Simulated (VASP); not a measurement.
# ZnS (F-43m) in VASP: notebook

Runs on ZnS. Level: LDA. Tasks: single point, relaxation of cell and atoms.

Everything below comes from runs of VASP 6.6.1. Logs are shortened: lines on timing, memory, paths and dates and some standing lists are left out, and cuts for length are marked.

### Step 1. The cell of the first run

The structure is cubic, space group F-43m (No. 216). Conventional cell: a = 5.297 Å, b = 5.297 Å, c = 5.297 Å, α = 90.00°, β = 90.00°, γ = 90.00°. Within 3.0 Å of Zn (site symmetry -43m) lie 4 S at 2.29 Å. S (site symmetry -43m) has 4 Zn at 2.29 Å within 3.0 Å.

### Step 2. Single point, LDA

INCAR

```
SYSTEM = ZnS
PREC = Accurate
ENCUT = 520
EDIFF = 1E-6
ISMEAR = -1
SIGMA = 0.05
LREAL = .FALSE.
LASPH = .TRUE.
NELM = 100
ALGO = Normal
ISIF = 2
LWAVE = .FALSE.
LCHARG = .FALSE.
GGA = CA
NBANDS = 16
```

KPOINTS

```
regular mesh
0
G
  16 16 16
  0 0 0
```

POSCAR

```
ZnS
1.0
    0.0000000000      2.6484702499      2.6484702499
    2.6484702499      0.0000000000      2.6484702499
    2.6484702499      2.6484702499      0.0000000000
Zn S
1 1
Direct
    0.7500000000      0.7500000000      0.7500000000
    0.0000000000      0.0000000000      0.0000000000
```

Potentials or basis: VASP PAW LDA potentials, release 64 (Zn, S).

Command:

```
$ cat potpaw_LDA.64/Zn/POTCAR potpaw_LDA.64/S/POTCAR > POTCAR
$ mpirun -np 1 vasp_std > vasp.out
```

OUTCAR:

```text
SYSTEM = ZnS
   PREC = Accurate
   ENCUT = 520
   EDIFF = 1E-6
   ISMEAR = -1
   LREAL = .FALSE.
   LASPH = .TRUE.
   NELM = 100
   ISIF = 2
   GGA = CA

 ion  position               nearest neighbor table
   1  0.750  0.750  0.750-   2 2.29   2 2.29   2 2.29   2 2.29
   2  0.000  0.000  0.000-   1 2.29   1 2.29   1 2.29   1 2.29

  LATTYP: Found a face centered cubic cell.
 ALAT       =     5.2969404998

  Lattice vectors:

 A1 = (   0.0000000000,   2.6484702499,   2.6484702499)
 A2 = (   2.6484702499,   0.0000000000,   2.6484702499)
 A3 = (   2.6484702499,   2.6484702499,   0.0000000000)

Analysis of symmetry for initial positions (statically):
=====================================================================
 Subroutine PRICEL returns:
 Original cell was already a primitive cell.

 Routine SETGRP: Setting up the symmetry group for a
 face centered cubic supercell.

 Subroutine GETGRP returns: Found 24 space group operations
 (whereof 24 operations were pure point group operations)
 out of a pool of 48 trial point group operations.

The static configuration has the point symmetry T_d .

Analysis of symmetry for dynamics (positions and initial velocities):
=====================================================================
 Subroutine PRICEL returns:
 Original cell was already a primitive cell.

 Routine SETGRP: Setting up the symmetry group for a
 face centered cubic supercell.

 Subroutine GETGRP returns: Found 24 space group operations
 (whereof 24 operations were pure point group operations)
 out of a pool of 48 trial point group operations.

The dynamic configuration has the point symmetry T_d .

 Subroutine INISYM returns: Found 24 space group operations
 (whereof 24 operations are pure point group operations),
 and found     1 'primitive' translations

----------------------------------------------------------------------------------------

                                     Primitive cell

  volume of cell :      37.1548

  direct lattice vectors                    reciprocal lattice vectors
     0.000000000  2.648470250  2.648470250    -0.188788226  0.188788226  0.188788226
     2.648470250  0.000000000  2.648470250     0.188788226 -0.188788226  0.188788226
     2.648470250  2.648470250  0.000000000     0.188788226  0.188788226 -0.188788226

  length of vectors
     3.745502547  3.745502547  3.745502547     0.326990799  0.326990799  0.326990799

  position of ions in fractional coordinates (direct lattice)
     0.750000000  0.750000000  0.750000000
     0.000000000  0.000000000  0.000000000

  ion indices of the primitive-cell ions
   primitive index   ion index
                 1           1
                 2           2

----------------------------------------------------------------------------------------

 KPOINTS: regular mesh

Automatic generation of k-mesh.
 Grid dimensions read from file:
 generate k-points for:   16   16   16

 Generating k-lattice:

  Cartesian coordinates                     Fractional coordinates (reciprocal lattice)
    -0.011799264  0.011799264  0.011799264     0.062500000  0.000000000  0.000000000
     0.011799264 -0.011799264  0.011799264     0.000000000  0.062500000  0.000000000
     0.011799264  0.011799264 -0.011799264     0.000000000  0.000000000  0.062500000

  Length of vectors
     0.020436925  0.020436925  0.020436925

  Shift w.r.t. Gamma in fractional coordinates (k-lattice)
     0.000000000  0.000000000  0.000000000

 Subroutine IBZKPT returns following result:
 ===========================================

 Found    145 irreducible k-points:

 Following reciprocal coordinates:
            Coordinates               Weight
  0.000000  0.000000  0.000000      1.000000
  0.062500  0.000000  0.000000      8.000000
  0.125000  0.000000  0.000000      8.000000
  0.187500  0.000000  0.000000      8.000000
  0.250000  0.000000  0.000000      8.000000
  0.312500  0.000000  0.000000      8.000000
[... 16 lines left out ...]
 -0.125000  0.062500  0.000000     24.000000
 -0.062500  0.062500  0.000000     12.000000
 [... further k-points ...]
   k-points           NKPTS =    145   k-points in BZ     NKDIM =    145   number of bands    NBANDS=     16
   number of dos      NEDOS =    301   number of ions     NIONS =      2
   total plane-waves  NPLWV =  21952
   dimension x,y,z NGX =    28 NGY =   28 NGZ =   28
   dimension x,y,z NGXF=    56 NGYF=   56 NGZF=   56
   ions per type =               1   1
   NGX,Y,Z   is equivalent  to a cutoff of  12.43, 12.43, 12.43 a.u.
   NGXF,Y,Z  is equivalent  to a cutoff of  24.86, 24.86, 24.86 a.u.
 SYSTEM =  ZnS
   PREC   = accura    normal or accurate (medium, high low for compatibility)
   ISTART =      0    job   : 0-new  1-cont  2-samecut
   ICHARG =      2    charge: 1-file 2-atom 10-const
   ISPIN  =      1    spin polarized calculation?
   LNONCOLLINEAR =      F non collinear calculations
   LSORBIT =      F    spin-orbit coupling
   LASPH  =      T    aspherical Exc in radial PAW
   ENCUT  =  520.0 eV  38.22 Ry    6.18 a.u.   6.96  6.96  6.96*2*pi/ulx,y,z
   NELM   =    100;   NELMIN=  2; NELMDL= -5     # of ELM steps
   EDIFF  = 0.1E-05   stopping-criterion for ELM
   LREAL  =      F    real-space projection
   EDIFFG = 0.1E-04   stopping-criterion for IOM
   NSW    =      0    number of steps for IOM
   IBRION =     -1    ionic relax: 0-MD 1-quasi-New 2-CG
   NFREE  =      0    steps in history (QN), initial steepest desc. (CG)
   ISIF   =      2    stress and relaxation
   ISYM   =      2    0-nonsym 1-usesym 2-fastsym
   POTIM  = 0.5000    time-step for ionic-motion
   TEBEG  =    0.0;   TEEND  =   0.0 temperature during run
   PSTRESS=    0.0 pullay stress
   NELECT =      18.0000    total number of electrons
   NUPDOWN=      -1.0000    fix difference up-down
   EMIN   =  10.00;   EMAX   =-10.00  energy-range for DOS
   EFERMI =   0.00;   METHOD = LEGACY
   ISMEAR =    -1;   SIGMA  =   0.05  broadening in eV -4-tet -1-fermi 0-gaus
   EFERMI_NEDOS =   21; number of points for ismear=-14 and -15
   IALGO  =     38    algorithm
   IMIX   =      4    mixing-type and parameters
     AMIX     =   0.40;   BMIX     =  1.00
     AMIX_MAG =   1.60;   BMIX_MAG =  1.00
  volume/ion in A,a.u.               =      18.58       125.37
  Fermi-wavevector in a.u.,A,eV,Ry     =   1.285762  2.429738 22.492931  1.653184
  Thomas-Fermi vector in A             =   2.417877
   LORBIT       =      0    0 simple, 1 ext, 2 COOP (PROOUT), +10 PAW based schemes
   GGA     = CA    functional components
   LHFCALC =     F    Hartree Fock is set to
   AEXX    =    0.0000 exact exchange contribution
   IVDW    =     0    specifies the selected vdW correction
   LEPSILON=     F    determine dielectric tensor
   LRPA    =     F    only Hartree local field effects (RPA)
 non-spin polarized calculation
  energy-cutoff  :      520.00
  volume of cell :       37.15
 maximum number of plane-waves:      1018
   NGX = 13   NGY = 13   NGZ = 13

 number of electron      18.0000014 magnetization

 Free energy of the ion-electron system (eV)
  ---------------------------------------------------
  ext. energy  EPLUGINS =         0.00000000
  ---------------------------------------------------
  free energy    TOTEN  =        -8.20793069 eV

  energy without entropy =       -8.20793069  energy(sigma->0) =       -8.20793069

 E-fermi :   3.4935     XC(G=0): -10.3161

 val. band max:        2.5124466030   @ k =   0.0000   0.0000   0.0000
 cond. band min:       4.6723539582   @ k =   0.0000   0.0000   0.0000
 fundamental gap:      2.1599073551
 Fermi energy:         3.4934796353

 k-point     1 :       0.0000    0.0000    0.0000
  band No.  band energies     occupation
      1     -11.0345      2.00000
      2      -4.2437      2.00000
      3      -4.2437      2.00000
      4      -4.2437      2.00000
      5      -3.6906      2.00000
      6      -3.6906      2.00000
[... 8 lines left out ...]
     15      14.3386      0.00000
     16      14.3718      0.00000

 k-point     2 :       0.0625    0.0000    0.0000
  band No.  band energies     occupation
      1     -11.0008      2.00000
      2      -4.2454      2.00000
      3      -4.2375      2.00000
      4      -4.2375      2.00000
      5      -3.6913      2.00000
      6      -3.6913      2.00000
[... 8 lines left out ...]
     15      14.0975      0.00000
     16      14.6386      0.00000

 k-point     3 :       0.1250    0.0000    0.0000
  band No.  band energies     occupation
      1     -10.9024      2.00000
      2      -4.2474      2.00000
      3      -4.2202      2.00000
      4      -4.2202      2.00000
      5      -3.6927      2.00000
      6      -3.6927      2.00000
[... 8 lines left out ...]
     15      13.6708      0.00000
     16      15.1542      0.00000

 k-point     4 :       0.1875    0.0000    0.0000
  band No.  band energies     occupation
      1     -10.7483      2.00000
      2      -4.2406      2.00000
      3      -4.1957      2.00000
      4      -4.1957      2.00000
      5      -3.6929      2.00000
      6      -3.6929      2.00000
[... 8 lines left out ...]
     15      13.3973      0.00000
     16      15.0086      0.00000
[... 324 lines left out ...]
 k-point    22 :      -0.1875    0.0625    0.0000
  band No.  band energies     occupation
      1     -10.6607      2.00000
      2      -4.2377      2.00000
      3      -4.1856      2.00000
      4      -4.1735      2.00000
      5      -3.7040      2.00000
      6      -3.6806      2.00000
[... 8 lines left out ...]
     15      13.7657      0.00000
     16      15.3200      0.00000

 k-point    23 :      -0.1250    0.0625    0.0000
  band No.  band energies     occupation
      1     -10.8284      2.00000
      2      -4.2507      2.00000
      3      -4.2110      2.00000
      4      -4.2001      2.00000
      5      -3.7017      2.00000
      6      -3.6850      2.00000
[... 8 lines left out ...]
     15      13.7959      0.00000
     16      15.5580      0.00000

 k-point    24 :      -0.0625    0.0625    0.0000
  band No.  band energies     occupation
      1     -10.9455      2.00000
      2      -4.2497      2.00000
      3      -4.2297      2.00000
      4      -4.2229      2.00000
      5      -3.6966      2.00000
      6      -3.6880      2.00000
[... 8 lines left out ...]
     15      14.0403      0.00000
     16      15.0553      0.00000

 [... further k-points ...]

------------------------ aborting loop because EDIFF is reached ----------------------------------------

  FORCE on cell =-STRESS in cart. coord.  units (eV):
  Direction    XX          YY          ZZ          XY          YZ          ZX
  --------------------------------------------------------------------------------------
  -------------------------------------------------------------------------------------
  Total        0.0512694      0.0512694      0.0512694     -0.0000000     -0.0000000     -0.0000000
  in kB        2.2108200      2.2108200      2.2108200     -0.0000000     -0.0000000     -0.0000000
  external PRESSURE =       2.2108200 kB  Pullay stress =       0.0000000 kB

 VOLUME and BASIS-vectors are now :
 -----------------------------------------------------------------------------
  energy-cutoff  :      520.00
  volume of cell :       37.15
      direct lattice vectors                 reciprocal lattice vectors
     0.000000000  2.648470250  2.648470250    -0.188788226  0.188788226  0.188788226
     2.648470250  0.000000000  2.648470250     0.188788226 -0.188788226  0.188788226
     2.648470250  2.648470250  0.000000000     0.188788226  0.188788226 -0.188788226

 POSITION                                       TOTAL-FORCE (eV/Angst)
 -----------------------------------------------------------------------------------
      3.97271      3.97271      3.97271        -0.000000     -0.000000     -0.000000
      0.00000      0.00000      0.00000         0.000000      0.000000      0.000000
 -----------------------------------------------------------------------------------
    total drift:                                0.000001      0.000001      0.000001

  FREE ENERGIE OF THE ION-ELECTRON SYSTEM (eV)
  ---------------------------------------------------
  free  energy   TOTEN  =        -8.2079306912 eV

  energy  without entropy=       -8.2079306912  energy(sigma->0) =       -8.20793069
```

Wall time 35 s (1 thread of Intel Xeon 6975P-C (Granite Rapids), shared host); peak memory 0.2 GiB.

Results:

* Free energy: -8.2079 eV
* Pressure: 0.2 GPa
* Band gap on the k mesh: 2.16 eV

Levels at points of the mesh, in eV from the valence-band top:
```
           k point  band 7  band 8  band 9  band 10  band 11  band 12
(0.00, 0.00, 0.00)    0.00    0.00    0.00     2.16     6.21     6.21
(0.50, 0.00, 0.00)   -5.78   -0.97   -0.97     3.23     6.76     6.76
(0.50, 0.50, 0.00)   -4.91   -2.47   -2.47     3.06     3.89    11.16
```

(Part 1 of 2 ends here.)
